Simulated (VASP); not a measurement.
# Ti (Fm-3m) in VASP: a series of runs

The runs below take Ti through single point, with PBE.

Everything below comes from runs of VASP 6.6.1. Logs are shortened: lines on timing, memory, paths and dates and some standing lists are left out, and cuts for length are marked.

## Step 1: The cell of the first run

It takes space group Fm-3m (No. 225, cubic). The conventional cell has a = 4.112 Å, b = 4.112 Å, c = 4.112 Å, α = 90.00°, β = 90.00°, γ = 90.00°. Within 3.8 Å of Ti (site symmetry m-3m) lie 12 Ti at 2.91 Å.

This isn't the form of Ti at room conditions, which is hcp.

## Step 2: Single point, PBE, collinear spin (17.38 Å³/atom)

INCAR reads:

```
SYSTEM = Ti
  ALGO = Normal
  EDIFF = 1E-6
  ENCUT = 520
  GGA = PE
  ISIF = 2
  ISMEAR = 0
  ISPIN = 2
  LASPH = .True.
  LCHARG = .False.
  LMAXMIX = 4
  LORBIT = 11
  LREAL = .False.
  LWAVE = .False.
  MAGMOM = 0.5
  NBANDS = 16
  NELM = 150
  NUPDOWN = 0.5
  PREC = Accurate
  SIGMA = 0.15
```

KPOINTS reads:

```
k-points
0
Gamma
  20 20 20
  0 0 0
```

POSCAR reads:

```
Ti
1.0
    0.0000000000      2.0559779607      2.0559779607
    2.0559779607      0.0000000000      2.0559779607
    2.0559779607      2.0559779607      0.0000000000
Ti
1
Direct
    0.0000000000      0.0000000000      0.0000000000
```

Potentials or basis: VASP PAW PBE potentials, release 64 (Ti_sv).

On the command line:

```
$ cat potpaw_PBE.64/Ti_sv/POTCAR > POTCAR
$ mpirun -np 1 vasp_std > vasp.out
```

OUTCAR:

```text
SYSTEM = Ti
   EDIFF = 1E-6
   ENCUT = 520
   GGA = PE
   ISIF = 2
   ISMEAR = 0
   ISPIN = 2
   LASPH = .True.
   LORBIT = 11
   LREAL = .False.
   NELM = 150
   NUPDOWN = 0.5
   PREC = Accurate

 ion  position               nearest neighbor table
   1  0.000  0.000  0.000-

  LATTYP: Found a face centered cubic cell.
 ALAT       =     4.1119559214

  Lattice vectors:

 A1 = (   0.0000000000,   2.0559779607,   2.0559779607)
 A2 = (   2.0559779607,   0.0000000000,   2.0559779607)
 A3 = (   2.0559779607,   2.0559779607,   0.0000000000)

Analysis of symmetry for initial positions (statically):
=====================================================================
 Subroutine PRICEL returns:
 Original cell was already a primitive cell.

 Routine SETGRP: Setting up the symmetry group for a
 face centered cubic supercell.

 Subroutine GETGRP returns: Found 48 space group operations
 (whereof 48 operations were pure point group operations)
 out of a pool of 48 trial point group operations.

The static configuration has the point symmetry O_h .

Analysis of symmetry for dynamics (positions and initial velocities):
=====================================================================
 Subroutine PRICEL returns:
 Original cell was already a primitive cell.

 Routine SETGRP: Setting up the symmetry group for a
 face centered cubic supercell.

 Subroutine GETGRP returns: Found 48 space group operations
 (whereof 48 operations were pure point group operations)
 out of a pool of 48 trial point group operations.

The dynamic configuration has the point symmetry O_h .

Analysis of structural, dynamic, and magnetic symmetry:
=====================================================================
 Subroutine PRICEL returns:
 Original cell was already a primitive cell.

 Routine SETGRP: Setting up the symmetry group for a
 face centered cubic supercell.

 Subroutine GETGRP returns: Found 48 space group operations
 (whereof 48 operations were pure point group operations)
 out of a pool of 48 trial point group operations.

The overall configuration has the point symmetry O_h .

 Subroutine INISYM returns: Found 48 space group operations
 (whereof 48 operations are pure point group operations),
 and found     1 'primitive' translations

----------------------------------------------------------------------------------------

[... 98 lines left out ...]
   POTIM  = 0.5000    time-step for ionic-motion
   TEBEG  =    0.0;   TEEND  =   0.0 temperature during run
   PSTRESS=    0.0 pullay stress
   NELECT =      12.0000    total number of electrons
   NUPDOWN=       0.5000    fix difference up-down
   EMIN   =  10.00;   EMAX   =-10.00  energy-range for DOS
   EFERMI =   0.00;   METHOD = LEGACY
   ISMEAR =     0;   SIGMA  =   0.15  broadening in eV -4-tet -1-fermi 0-gaus
   EFERMI_NEDOS =   21; number of points for ismear=-14 and -15
   IALGO  =     38    algorithm
   IMIX   =      4    mixing-type and parameters
     AMIX     =   0.40;   BMIX     =  1.00
     AMIX_MAG =   1.60;   BMIX_MAG =  1.00
  volume/ion in A,a.u.               =      17.38       117.30
  Fermi-wavevector in a.u.,A,eV,Ry     =   1.446905  2.734255 28.484275  2.093535
  Thomas-Fermi vector in A             =   2.564921
   LORBIT       =     11    0 simple, 1 ext, 2 COOP (PROOUT), +10 PAW based schemes
   GGA     = PE    functional components
   LHFCALC =     F    Hartree Fock is set to
   AEXX    =    0.0000 exact exchange contribution
   IVDW    =     0    specifies the selected vdW correction
   LEPSILON=     F    determine dielectric tensor
   LRPA    =     F    only Hartree local field effects (RPA)
 spin polarized calculation
 Gauss-broadening in eV      SIGMA  =   0.15
  energy-cutoff  :      520.00
  volume of cell :       17.38
 maximum number of plane-waves:       495
 NGX is ok and might be reduce to    24

 number of electron      12.0000002 magnetization       0.5000000

 Free energy of the ion-electron system (eV)
  ---------------------------------------------------
  ext. energy  EPLUGINS =         0.00000000
  ---------------------------------------------------
  free energy    TOTEN  =        -7.76218654 eV

  energy without entropy =       -7.74322931  energy(sigma->0) =       -7.75270793

 E-fermi :   8.1195     XC(G=0): -11.4884

 val. band max:        8.3278086003   @ k =   0.4500   0.3000   0.1500
 cond. band min:       8.1230843046   @ k =  -0.2000   0.2000   0.0500
 fundamental gap:     -0.2047242957
 Fermi energy:         8.3283001934

 spin component 1

 k-point     1 :       0.0000    0.0000    0.0000
  band No.  band energies     occupation
      1     -48.6286      1.00000
      2     -24.4887      1.00000
      3     -24.4887      1.00000
      4     -24.4887      1.00000
      5       1.9326      1.00000
      6       8.9099      0.00000
[... 435 lines left out ...]
      5       5.0341      1.00000
      6       8.0652      0.99345
[... 8 lines left out ...]
     15      30.1588      0.00000
     16      30.6195      0.00000

 [... further k-points ...]

 spin component 2

 k-point     1 :       0.0000    0.0000    0.0000
  band No.  band energies     occupation
      1     -48.3327      1.00000
      2     -24.1943      1.00000
      3     -24.1943      1.00000
      4     -24.1943      1.00000
      5       2.3118      1.00000
      6       9.2927      0.00000
[... 435 lines left out ...]
      5       5.4340      1.00000
      6       8.4355      0.00145
[... 8 lines left out ...]
     15      30.4718      0.00000
     16      30.9736      0.00000

 [... further k-points ...]
[... 5 lines left out ...]
  --------------------------------------------------------------------------------------
  -------------------------------------------------------------------------------------
  Total        0.0482749      0.0482749      0.0482749      0.0000000      0.0000000     -0.0000000
  in kB        4.4498658      4.4498658      4.4498658      0.0000000      0.0000000     -0.0000000
  external PRESSURE =       4.4498658 kB  Pullay stress =       0.0000000 kB

 VOLUME and BASIS-vectors are now :
 -----------------------------------------------------------------------------
  energy-cutoff  :      520.00
  volume of cell :       17.38
      direct lattice vectors                 reciprocal lattice vectors
     0.000000000  2.055977961  2.055977961    -0.243193268  0.243193268  0.243193268
     2.055977961  0.000000000  2.055977961     0.243193268 -0.243193268  0.243193268
     2.055977961  2.055977961  0.000000000     0.243193268  0.243193268 -0.243193268

 POSITION                                       TOTAL-FORCE (eV/Angst)
 -----------------------------------------------------------------------------------
      0.00000      0.00000      0.00000         0.000000      0.000000     -0.000000
 -----------------------------------------------------------------------------------
    total drift:                                0.000000      0.000000      0.000000

  FREE ENERGIE OF THE ION-ELECTRON SYSTEM (eV)
  ---------------------------------------------------
  free  energy   TOTEN  =        -7.7621865408 eV

  energy  without entropy=       -7.7432293150  energy(sigma->0) =       -7.75270793

 total charge

# of ion       s       p       d       tot
------------------------------------------
    1        2.247   6.119   1.890  10.257

 magnetization (x)

# of ion       s       p       d       tot
------------------------------------------
    1        0.003   0.036   0.298   0.338
```

OSZICAR:

```text
N       E                     dE             d eps       ncg     rms          rms(c)
DAV:   1     0.902127690032E+02    0.90213E+02   -0.56616E+03 16440   0.857E+02
DAV:   2    -0.463887883129E+01   -0.94852E+02   -0.90703E+02 18168   0.249E+02
DAV:   3    -0.865579965973E+01   -0.40169E+01   -0.39934E+01 19256   0.516E+01
DAV:   4    -0.872968069394E+01   -0.73881E-01   -0.73848E-01 19960   0.660E+00
DAV:   5    -0.873116583338E+01   -0.14851E-02   -0.14851E-02 19232   0.822E-01    0.837E+00
DAV:   6    -0.776017321214E+01    0.97099E+00   -0.11365E+00 17120   0.159E+01    0.226E+00
DAV:   7    -0.775069010374E+01    0.94831E-02   -0.11159E-01 22072   0.321E+00    0.137E+00
DAV:   8    -0.775674345643E+01   -0.60534E-02   -0.31443E-02 16528   0.182E+00    0.731E-01
DAV:   9    -0.776200161938E+01   -0.52582E-02   -0.70031E-03 18144   0.820E-01    0.142E-01
DAV:  10    -0.776215350132E+01   -0.15188E-03   -0.53742E-04 20456   0.203E-01    0.587E-02
DAV:  11    -0.776218907450E+01   -0.35573E-04   -0.83880E-05 17064   0.760E-02    0.222E-02
DAV:  12    -0.776218739842E+01    0.16761E-05   -0.20626E-05 18344   0.404E-02    0.652E-03
DAV:  13    -0.776218654078E+01    0.85764E-06   -0.10332E-06 17664   0.905E-03
   1 F= -.77621865E+01 E0= -.77527079E+01  d E =-.189572E-01  mag=     0.5000
```

It took 40 s on 1 thread of Intel Xeon 6975P-C (Granite Rapids), shared host; peak memory 0.23 GiB.

Results:

* Free energy: -7.7622 eV
* Pressure: 0.4 GPa
* Net moment: 0.50 μB per cell
* Site moments: Ti +0.34 μB
* Valence electrons inside the program's atomic spheres: Ti 10.26

Caveat: the total moment is fixed, so each spin has its own Fermi level and the state may be an excited one.

## Step 3: Single point, PBE, collinear spin (17.38 Å³/atom)

INCAR reads:

```
SYSTEM = Ti
PREC = Accurate ; ENCUT = 520
EDIFF = 1E-6 ; ISMEAR = 0
SIGMA = 0.15 ; LREAL = .False.
LASPH = .True. ; NELM = 150
ALGO = Normal ; ISIF = 2
LWAVE = .False. ; LCHARG = .False.
ISPIN = 2 ; MAGMOM = 0.75
LORBIT = 11 ; NUPDOWN = 0.75
LMAXMIX = 4 ; GGA = PE
NBANDS = 16
```

KPOINTS reads:

```
regular mesh
0
Gamma
  20 20 20
  0 0 0
```

POSCAR is that of step 2.

Potentials or basis: VASP PAW PBE potentials, release 64 (Ti_sv).

On the command line:

```
$ cat potpaw_PBE.64/Ti_sv/POTCAR > POTCAR
$ mpirun -np 1 vasp_std > vasp.out
```

Run time: 46 s. Hardware: 1 thread of Intel Xeon 6975P-C (Granite Rapids), shared host; peak memory 0.23 GiB.

It converged, with:

| Quantity | Value |
| --- | --- |
| Free energy | -7.7282 eV |
| Pressure | 1.3 GPa |
| Net moment | 0.75 μB per cell |
| Site moments | Ti +0.51 μB |
| Valence electrons inside the program's atomic spheres | Ti 10.26 |

Caveat: the total moment is fixed, so each spin has its own Fermi level and the state may be an excited one.

## Step 4: Single point, PBE, collinear spin (17.38 Å³/atom)

INCAR reads:

```
PREC = Accurate
ENCUT = 520
EDIFF = 1E-6
ISMEAR = 0
SIGMA = 0.15
LREAL = False
LASPH = True
NELM = 150
ALGO = Normal
ISIF = 2
LWAVE = False
LCHARG = True
ISPIN = 2
MAGMOM = 1
LORBIT = 11
NUPDOWN = 1.0
LMAXMIX = 4
GGA = PE
LELF = True
LVHAR = True
NBANDS = 16
```

KPOINTS reads:

```
Automatic mesh
0
Gamma
  20 20 20
```

POSCAR is that of step 3.

Potentials or basis: VASP PAW PBE potentials, release 64 (Ti_sv).

On the command line:

```
$ cat potpaw_PBE.64/Ti_sv/POTCAR > POTCAR
$ mpirun -np 1 vasp_std > vasp.out
```

OUTCAR:

```text
PREC = Accurate
   ENCUT = 520
   EDIFF = 1E-6
   ISMEAR = 0
   LREAL = False
   LASPH = True
   NELM = 150
   ISIF = 2
   ISPIN = 2
   LORBIT = 11
   NUPDOWN = 1.0
   GGA = PE

 ion  position               nearest neighbor table
   1  0.000  0.000  0.000-

  LATTYP: Found a face centered cubic cell.
 ALAT       =     4.1119559214

  Lattice vectors:

 A1 = (   0.0000000000,   2.0559779607,   2.0559779607)
 A2 = (   2.0559779607,   0.0000000000,   2.0559779607)
 A3 = (   2.0559779607,   2.0559779607,   0.0000000000)

Analysis of symmetry for initial positions (statically):
=====================================================================
 Subroutine PRICEL returns:
 Original cell was already a primitive cell.

 Routine SETGRP: Setting up the symmetry group for a
 face centered cubic supercell.

 Subroutine GETGRP returns: Found 48 space group operations
 (whereof 48 operations were pure point group operations)
 out of a pool of 48 trial point group operations.

The static configuration has the point symmetry O_h .

Analysis of symmetry for dynamics (positions and initial velocities):
=====================================================================
 Subroutine PRICEL returns:
 Original cell was already a primitive cell.

 Routine SETGRP: Setting up the symmetry group for a
 face centered cubic supercell.

 Subroutine GETGRP returns: Found 48 space group operations
 (whereof 48 operations were pure point group operations)
 out of a pool of 48 trial point group operations.

The dynamic configuration has the point symmetry O_h .

Analysis of structural, dynamic, and magnetic symmetry:
=====================================================================
 Subroutine PRICEL returns:
 Original cell was already a primitive cell.

 Routine SETGRP: Setting up the symmetry group for a
 face centered cubic supercell.

 Subroutine GETGRP returns: Found 48 space group operations
 (whereof 48 operations were pure point group operations)
 out of a pool of 48 trial point group operations.

The overall configuration has the point symmetry O_h .

[... 126 lines left out ...]
   LRPA    =     F    only Hartree local field effects (RPA)
 spin polarized calculation
 Gauss-broadening in eV      SIGMA  =   0.15
  energy-cutoff  :      520.00
  volume of cell :       17.38
 maximum number of plane-waves:       495
 NGX is ok and might be reduce to    24

 number of electron      12.0000002 magnetization       1.0000000

 Free energy of the ion-electron system (eV)
  ---------------------------------------------------
  ext. energy  EPLUGINS =         0.00000000
  ---------------------------------------------------
  free energy    TOTEN  =        -7.67498194 eV

  energy without entropy =       -7.65847361  energy(sigma->0) =       -7.66672778

 E-fermi :   7.9705     XC(G=0): -11.4689

 val. band max:        8.4797554466   @ k =   0.4000   0.2500   0.1000
 cond. band min:       7.9748156911   @ k =  -0.4500   0.2000   0.0500
 fundamental gap:     -0.5049397556
 Fermi energy:         8.4801359590

 spin component 1

 k-point     1 :       0.0000    0.0000    0.0000
  band No.  band energies     occupation
      1     -48.7219      1.00000
      2     -24.5843      1.00000
      3     -24.5843      1.00000
      4     -24.5843      1.00000
      5       1.7626      1.00000
      6       8.7716      0.00300
[... 435 lines left out ...]
      5       4.8665      1.00000
      6       7.9134      1.00000
[... 8 lines left out ...]
     15      30.0207      0.00000
     16      30.4654      0.00000

 [... further k-points ...]

 spin component 2

 k-point     1 :       0.0000    0.0000    0.0000
  band No.  band energies     occupation
      1     -48.1211      1.00000
      2     -23.9858      1.00000
      3     -23.9858      1.00000
      4     -23.9858      1.00000
      5       2.5134      1.00000
      6       9.5195      0.00000
[... 435 lines left out ...]
      5       5.6506      1.00000
      6       8.6437      0.00000
[... 8 lines left out ...]
     15      30.6582      0.00000
     16      31.1740      0.00000

 [... further k-points ...]
[... 5 lines left out ...]
  --------------------------------------------------------------------------------------
  -------------------------------------------------------------------------------------
  Total        0.2781654      0.2781654      0.2781654      0.0000000     -0.0000000      0.0000000
  in kB       25.6406069     25.6406069     25.6406069      0.0000000     -0.0000000      0.0000000
  external PRESSURE =      25.6406069 kB  Pullay stress =       0.0000000 kB

 VOLUME and BASIS-vectors are now :
 -----------------------------------------------------------------------------
  energy-cutoff  :      520.00
  volume of cell :       17.38
      direct lattice vectors                 reciprocal lattice vectors
     0.000000000  2.055977961  2.055977961    -0.243193268  0.243193268  0.243193268
     2.055977961  0.000000000  2.055977961     0.243193268 -0.243193268  0.243193268
     2.055977961  2.055977961  0.000000000     0.243193268  0.243193268 -0.243193268

 POSITION                                       TOTAL-FORCE (eV/Angst)
 -----------------------------------------------------------------------------------
      0.00000      0.00000      0.00000         0.000000      0.000000     -0.000000
 -----------------------------------------------------------------------------------
    total drift:                                0.000000      0.000000      0.000000

  FREE ENERGIE OF THE ION-ELECTRON SYSTEM (eV)
  ---------------------------------------------------
  free  energy   TOTEN  =        -7.6749819400 eV

  energy  without entropy=       -7.6584736107  energy(sigma->0) =       -7.66672778

 total charge

# of ion       s       p       d       tot
------------------------------------------
    1        2.249   6.119   1.896  10.264

 magnetization (x)

# of ion       s       p       d       tot
------------------------------------------
    1        0.007   0.067   0.609   0.682
```

Wall time 56 s (1 thread of Intel Xeon 6975P-C (Granite Rapids), shared host); peak memory 0.23 GiB.

Results:

| Property | Result |
| --- | --- |
| Free energy | -7.6750 eV |
| Pressure | 2.6 GPa |
| Net moment | 1.00 μB per cell |
| Site moments | Ti +0.68 μB |
| Valence electrons inside the program's atomic spheres | Ti 10.26 |

Caveat: the total moment is fixed, so each spin has its own Fermi level and the state may be an excited one.

[end of part 1 of 2]
